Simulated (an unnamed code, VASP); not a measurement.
**One calculation of Co, two programs**

File POSCAR:

```
Co
1.0
    2.4271453599      0.0000000000      0.0000000000
   -1.2135726799      2.1019695403      0.0000000000
    0.0000000000      0.0000000000      3.9126468420
Co
2
Direct
    0.3333333333      0.6666666667      0.2500000000
    0.6666666667      0.3333333333      0.7500000000
```

The input INCAR.step1:

```
SYSTEM = Co
ALGO = Normal
EDIFF = 1E-4
ENCUT = 520
GGA = PE
ISMEAR = -1
LASPH = .TRUE.
LCHARG = .FALSE.
LREAL = .FALSE.
LWAVE = .TRUE.
NBANDS = 16
NELM = 60
PREC = Accurate
SIGMA = 0.1
```

Contents of INCAR.step2:

```
SYSTEM = Co
ALGO = Normal
EDIFF = 1E-7
ENCUT = 520
ISIF = 2
ISMEAR = -1
ISTART = 1
LASPH = .TRUE.
LCHARG = .FALSE.
LMIXTAU = .TRUE.
LREAL = .FALSE.
LWAVE = .FALSE.
METAGGA = R2SCAN
NBANDS = 16
NELM = 60
PREC = Accurate
SIGMA = 0.1
```

File KPOINTS:

```
k-points
0
G
  24 24 13
  0 0 0
```

Input for the unnamed code:

```yaml
crystal:
  lattice:
    - [2.4271453599, 0.0, 0.0]
    - [-1.2135726799, 2.1019695403, 0.0]
    - [0.0, 0.0, 3.912646842]
  atoms:
    - { symbol: Co, position: [0.3333333333, 0.6666666667, 0.25] }
    - { symbol: Co, position: [0.6666666667, 0.3333333333, 0.75] }
hamiltonian:
  xc: r2scan
  pseudopotentials:
    kind: paw
    paw:
      Co: "pseudopotentials/Co.paw"
basis:
  ecutwfc: 500
  fft_grid_basis: typed
kpoints:
  mp_grid: { grid: [24, 24, 13], shift: [0, 0, 0] }
magnetization:
  spin_polarized: false
scf:
  occupations: { method: fermi_dirac, width: 0.1 }
  lower_state_search: "off"
output:
  stress: true
```

Alike in both runs: task single point; functional r2SCAN; k mesh 24 × 24 × 13; occupations fermi-dirac, width 0.1 eV; no spin polarisation.

|  | VASP | unnamed code |
| --- | --- | --- |
| version | VASP 6.6.1 | unnamed code |
| potentials or method | VASP PAW PBE potentials, release 64 (Co) | plane waves (500 eV) with PAW, scalar-relativistic |
| plane-wave cutoff (eV) | 520 | 500 |
| valence electrons in the cell | 18 | 34 |

VASP gave:

```
pressure (GPa) : 0.2
```

Problem. Which values does the unnamed code return?

Solution. Pressure (GPa): 0.0.

VASP's potentials were made for PBE, not for r2SCAN. VASP's potentials hold 18 valence electrons a cell and the unnamed code's 34, so a difference there can come from the potentials and not from the codes.

Time and hardware:

- unnamed code: 7.1 s of wall time on 2 threads of an AMD EPYC 9R14 (Zen 4), started by `dft run input.yaml --threads 2 --pin off --max-ram 5120MiB --backend cpu --events-out ev --progress --plain --runs-dir out`.

Each time is that of a single run on a host shared with other jobs, which can slow it. A time includes anything else that the run computed. The unnamed code was a development build.
